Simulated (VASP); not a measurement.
# Sn (Im-3m) in VASP: a series of runs, part 2 of 2

VASP 6.6.1. The steps go on from the part before.

## 3. Relaxation of cell and atoms, LDA, target pressure 5 GPa, at which the enthalpy is minimised

This run uses another cell than the first one, of 27.20 Å³/atom.

Input file INCAR:

```
PREC = Accurate ; ENCUT = 500
EDIFF = 1E-7 ; ISMEAR = -1
SIGMA = 0.1 ; LREAL = False
LASPH = True ; NELM = 120
ALGO = Normal ; ISIF = 3
LWAVE = False ; LCHARG = False
IBRION = 2 ; NSW = 80
EDIFFG = -0.005 ; PSTRESS = 50.0
GGA_COMPAT = False ; NELMIN = 4
```

Input file KPOINTS:

```
regular mesh
0
Gamma
  12 12 12
```

Input file POSCAR:

```
Sn
1.0
   -1.8946500000      1.8946500000      1.8946500000
    1.8946500000     -1.8946500000      1.8946500000
    1.8946500000      1.8946500000     -1.8946500000
Sn
1
Direct
    0.0000000000      0.0000000000      0.0000000000
```

Potentials or basis: VASP PAW LDA potentials, release 64 (Sn_d).

Launch:

```sh
cat potpaw_LDA.64/Sn_d/POTCAR > POTCAR
mpirun -np 1 vasp_std > vasp.out
```

OUTCAR:

```text
PREC = Accurate
   ENCUT = 500
   EDIFF = 1E-7
   ISMEAR = -1
   LREAL = False
   LASPH = True
   NELM = 120
   ISIF = 3
   IBRION = 2
   NSW = 80
   EDIFFG = -0.005
   PSTRESS = 50.0
   NELMIN = 4

 ion  position               nearest neighbor table
   1  0.000  0.000  0.000-

  LATTYP: Found a body centered cubic cell.
 ALAT       =     3.7893000000

  Lattice vectors:

 A1 = (  -1.8946500000,   1.8946500000,   1.8946500000)
 A2 = (   1.8946500000,  -1.8946500000,   1.8946500000)
 A3 = (   1.8946500000,   1.8946500000,  -1.8946500000)

Analysis of symmetry for initial positions (statically):
=====================================================================
 Subroutine PRICEL returns:
 Original cell was already a primitive cell.

 Routine SETGRP: Setting up the symmetry group for a
 body centered cubic supercell.

 Subroutine GETGRP returns: Found 48 space group operations
 (whereof 48 operations were pure point group operations)
 out of a pool of 48 trial point group operations.

The static configuration has the point symmetry O_h .

Analysis of symmetry for dynamics (positions and initial velocities):
=====================================================================
 Subroutine PRICEL returns:
 Original cell was already a primitive cell.

 Routine SETGRP: Setting up the symmetry group for a
 body centered cubic supercell.

 Subroutine GETGRP returns: Found 48 space group operations
 (whereof 48 operations were pure point group operations)
 out of a pool of 48 trial point group operations.

The dynamic configuration has the point symmetry O_h .

 Subroutine INISYM returns: Found 48 space group operations
 (whereof 48 operations are pure point group operations),
 and found     1 'primitive' translations

----------------------------------------------------------------------------------------

[... 114 lines left out ...]
   LORBIT       =      0    0 simple, 1 ext, 2 COOP (PROOUT), +10 PAW based schemes
   GGA     = CA    functional components
   LHFCALC =     F    Hartree Fock is set to
   AEXX    =    0.0000 exact exchange contribution
   IVDW    =     0    specifies the selected vdW correction
   LEPSILON=     F    determine dielectric tensor
   LRPA    =     F    only Hartree local field effects (RPA)
 conjugate gradient relaxation of ions
 non-spin polarized calculation
  energy-cutoff  :      500.00
  volume of cell :       27.20
 maximum number of plane-waves:       712
   NGX = 11   NGY = 11   NGZ = 11

--------------------------------------- Ionic step        1  -------------------------------------------

 number of electron      13.9999996 magnetization

 Free energy of the ion-electron system (eV)
  ---------------------------------------------------
  ext. energy  EPLUGINS =         0.00000000
  ---------------------------------------------------
  free energy    TOTEN  =        -4.43285279 eV

  energy without entropy =       -4.41368415  energy(sigma->0) =       -4.42326847

------------------------ aborting loop because EDIFF is reached ----------------------------------------

  FORCE on cell =-STRESS in cart. coord.  units (eV):
  Direction    XX          YY          ZZ          XY          YZ          ZX
  --------------------------------------------------------------------------------------
  -------------------------------------------------------------------------------------
  Total       -0.5867236     -0.5867236     -0.5867236      0.0000000     -0.0000000     -0.0000000
  in kB      -34.5539103    -34.5539103    -34.5539103      0.0000000     -0.0000000     -0.0000000
  external PRESSURE =     -84.5539103 kB  Pullay stress =      50.0000000 kB
[... 24 lines left out ...]
--------------------------------------- Ionic step        2  -------------------------------------------

 number of electron      13.9999999 magnetization

 E-fermi :  10.7177     XC(G=0): -11.6539

 val. band max:       10.5312320180   @ k =   0.2500   0.1667   0.1667
 cond. band min:      10.7294021641   @ k =   0.2500   0.2500   0.1667
 fundamental gap:      0.1981701461
 Fermi energy:        10.7177360900

 k-point     1 :       0.0000    0.0000    0.0000
  band No.  band energies     occupation
      1     -10.9638      2.00000
      2     -10.9638      2.00000
      3     -10.9638      2.00000
      4     -10.6999      2.00000
      5     -10.6999      2.00000
      6      -2.1370      2.00000
      7      20.7340      0.00000
      8      20.7340      0.00000
      9      20.7340      0.00000
     10      23.2831      0.00000
     11      23.2831      0.00000
[... 469 lines left out ...]
--------------------------------------- Ionic step        6  -------------------------------------------

 number of electron      14.0000004 magnetization

 Free energy of the ion-electron system (eV)
  ---------------------------------------------------
  ext. energy  EPLUGINS =         0.00000000
  ---------------------------------------------------
  free energy    TOTEN  =        -4.42852874 eV

  energy without entropy =       -4.41537787  energy(sigma->0) =       -4.42195330

 E-fermi :   9.6459     XC(G=0): -11.2725

 val. band max:        9.4884910022   @ k =   0.2500   0.1667   0.1667
 cond. band min:       9.7027031958   @ k =   0.2500   0.2500   0.1667
 fundamental gap:      0.2142121936
 Fermi energy:         9.6459414928

 k-point     1 :       0.0000    0.0000    0.0000
  band No.  band energies     occupation
      1     -11.9652      2.00000
      2     -11.9652      2.00000
      3     -11.9652      2.00000
      4     -11.7527      2.00000
      5     -11.7527      2.00000
      6      -2.5712      2.00000
      7      18.8020      0.00000
      8      18.8020      0.00000
      9      18.8020      0.00000
     10      22.0780      0.00000
     11      22.0780      0.00000
[... 354 lines left out ...]
  energy  without entropy=       -4.4153778683  energy(sigma->0) =       -4.42195330

  enthalpy is  TOTEN    =        -3.6898637631 eV   P V=        0.7386649739

 reached required accuracy - stopping structural energy minimisation
```

OSZICAR:

```text
N       E                     dE             d eps       ncg     rms          rms(c)
DAV:   1     0.726030645480E+02    0.72603E+02   -0.73277E+03  1604   0.185E+03
DAV:   2    -0.192683614791E-01   -0.72622E+02   -0.71090E+02  1641   0.335E+02
DAV:   3    -0.435159759152E+01   -0.43323E+01   -0.43098E+01  1817   0.755E+01
[... 49 lines left out ...]
DAV:   2    -0.442855420605E+01    0.11231E-03   -0.16689E-04  1794   0.302E-01    0.274E-02
DAV:   3    -0.442852998472E+01    0.24221E-04   -0.65273E-05  2338   0.175E-01    0.338E-03
DAV:   4    -0.442852884758E+01    0.11371E-05   -0.17766E-06  1767   0.204E-02    0.913E-04
DAV:   5    -0.442852874235E+01    0.10523E-06   -0.57869E-08  1000   0.285E-03    0.445E-04
DAV:   6    -0.442852873702E+01    0.53278E-08   -0.45998E-08   822   0.365E-03
   6 F= -.36898638E+01 E0= -.36832883E+01  d E =-.184398E-04
```

CONTCAR:

```text
Sn
   1.00000000000000
    -1.8087395330916987    1.8087395330916987    1.8087395330916987
     1.8087395330916987   -1.8087395330916987    1.8087395330916987
     1.8087395330916987    1.8087395330916987   -1.8087395330916987
  Sn
     1
Direct
     0.0000000000000000    1.0000000000000000    1.0000000000000000

  0.00000000E+00  0.00000000E+00  0.00000000E+00
```

Run time: 49 s. Hardware: 1 thread of Intel Xeon 8481C, shared host; peak memory 0.15 GiB.

Results:

```
Free energy                                                : -4.4285 eV
Relaxed volume                                             : 23.67 Å³/atom
Relaxed cell                                               : a = 3.133 Å, b = 3.133 Å, c = 3.133 Å, α = 109.47°, β = 109.47°, γ = 109.47°
Space group after relaxing (to 0.1 Å)                      : Im-3m (No. 229)
Energy change on relaxing (the run minimises the enthalpy) : +4.3 meV/atom
Ionic steps                                                : 6
Pressure after relaxing                                    : 5.0 GPa
Band gap on the k mesh                                     : zero (bands 7 and 8 overlap by 12.10 eV)
```

The path:
```csv
step,energy change (eV),largest force (eV/Å),pressure (GPa),volume (Å³)
1,0.0000,0.0000,-3.46,27.20
2,0.0971,0.0000,12.66,21.93
3,0.0035,0.0000,4.91,23.69
4,0.0056,0.0000,5.14,23.63
5,0.0036,0.0000,4.93,23.69
6,0.0043,0.0000,4.99,23.67
```

Final structure:
```xyz
1
Lattice="-1.8087 1.8087 1.8087 1.8087 -1.8087 1.8087 1.8087 1.8087 -1.8087" Properties=species:S:1:pos:R:3 pbc="T T T"
Sn    3.6175    0.0000    0.0000
```

Caveat: the cell is relaxed towards a set pressure, so the run minimises the enthalpy, not the energy; spin-orbit coupling is left out, which moves the levels of the heavy elements.

## 4. Single point, LDA

This run uses another cell than the first one, of 25.39 Å³/atom.

Input file INCAR:

```
SYSTEM = Sn
ALGO = Normal
EDIFF = 1E-6
ENCUT = 500
GGA = CA
GGA_COMPAT = .FALSE.
ISIF = 2
ISMEAR = -1
LASPH = .TRUE.
LCHARG = .FALSE.
LREAL = .FALSE.
LWAVE = .FALSE.
NBANDS = 13
NELM = 120
PREC = Accurate
SIGMA = 0.1
```

Input file KPOINTS:

```
k-points
0
G
  12 12 12
  0 0 0
```

Input file POSCAR:

```
Sn
1.0
   -1.8516202671      1.8516202671      1.8516202671
    1.8516202671     -1.8516202671      1.8516202671
    1.8516202671      1.8516202671     -1.8516202671
Sn
1
Direct
    0.0000000000      0.0000000000      0.0000000000
```

Potentials or basis: VASP PAW LDA potentials, release 64 (Sn_d).

Launch:

```sh
cat potpaw_LDA.64/Sn_d/POTCAR > POTCAR
mpirun -np 1 vasp_std > vasp.out
```

OUTCAR:

```text
SYSTEM = Sn
   EDIFF = 1E-6
   ENCUT = 500
   GGA = CA
   ISIF = 2
   ISMEAR = -1
   LASPH = .TRUE.
   LREAL = .FALSE.
   NELM = 120
   PREC = Accurate

 ion  position               nearest neighbor table
   1  0.000  0.000  0.000-

  LATTYP: Found a body centered cubic cell.
 ALAT       =     3.7032405342

  Lattice vectors:

 A1 = (  -1.8516202671,   1.8516202671,   1.8516202671)
 A2 = (   1.8516202671,  -1.8516202671,   1.8516202671)
[... 562 lines left out ...]
     13      25.3706      0.00000

 [... further k-points ...]

------------------------ aborting loop because EDIFF is reached ----------------------------------------

  FORCE on cell =-STRESS in cart. coord.  units (eV):
  Direction    XX          YY          ZZ          XY          YZ          ZX
  --------------------------------------------------------------------------------------
  -------------------------------------------------------------------------------------
  Total       -0.0013470     -0.0013470     -0.0013470     -0.0000000     -0.0000000     -0.0000000
  in kB       -0.0849902     -0.0849902     -0.0849902     -0.0000000     -0.0000000     -0.0000000
  external PRESSURE =      -0.0849902 kB  Pullay stress =       0.0000000 kB

 VOLUME and BASIS-vectors are now :
 -----------------------------------------------------------------------------
  energy-cutoff  :      500.00
  volume of cell :       25.39
      direct lattice vectors                 reciprocal lattice vectors
    -1.851620267  1.851620267  1.851620267     0.000000000  0.270033769  0.270033769
     1.851620267 -1.851620267  1.851620267     0.270033769  0.000000000  0.270033769
     1.851620267  1.851620267 -1.851620267     0.270033769  0.270033769  0.000000000

 POSITION                                       TOTAL-FORCE (eV/Angst)
 -----------------------------------------------------------------------------------
      0.00000      0.00000      0.00000         0.000000     -0.000000     -0.000000
 -----------------------------------------------------------------------------------
    total drift:                                0.000000      0.000000     -0.000000

  FREE ENERGIE OF THE ION-ELECTRON SYSTEM (eV)
  ---------------------------------------------------
  free  energy   TOTEN  =        -4.4528686409 eV

  energy  without entropy=       -4.4364421374  energy(sigma->0) =       -4.44465539
```

Run time: 10 s. Hardware: 1 thread of Intel Xeon 8481C, shared host; peak memory 0.14 GiB.

What came out:

| Item | Value |
| --- | --- |
| Free energy | -4.4529 eV |
| Pressure | 0.0 GPa |
| Band gap on the k mesh | zero (bands 7 and 8 overlap by 11.14 eV) |

Caveat: spin-orbit coupling is left out, which moves the levels of the heavy elements.

## 5. Overview

| task | cell | gap on the mesh (eV) | pressure (GPa) |
| --- | --- | --- | --- |
| single point | a = 2.998 Å, angles 109.5°, 1 atom | none | 20.2 |
| relaxation of cell and atoms | relaxed to 5 GPa from a = 3.282 Å, angles 109.5°, 1 atom | none | 5.0 |
| single point | a = 3.207 Å, angles 109.5°, 1 atom | none | 0.0 |

Alike in all rows: level LDA; potentials or basis VASP PAW LDA potentials, release 64 (Sn_d); no spin polarisation; k mesh 12 × 12 × 12; cutoff (eV) 500; smearing fermi-dirac 0.1 eV.

Caveats: spin-orbit coupling is left out, which moves the levels of the heavy elements; the cell stands under pressure (at least some runs); the cell is relaxed towards a set pressure, so the run minimises the enthalpy, not the energy (at least some runs).

Total energies depend on the potentials used, so only differences within one code and one set of settings carry meaning.

The gap in the log of VASP goes by the Fermi energy; the results here count the filled bands.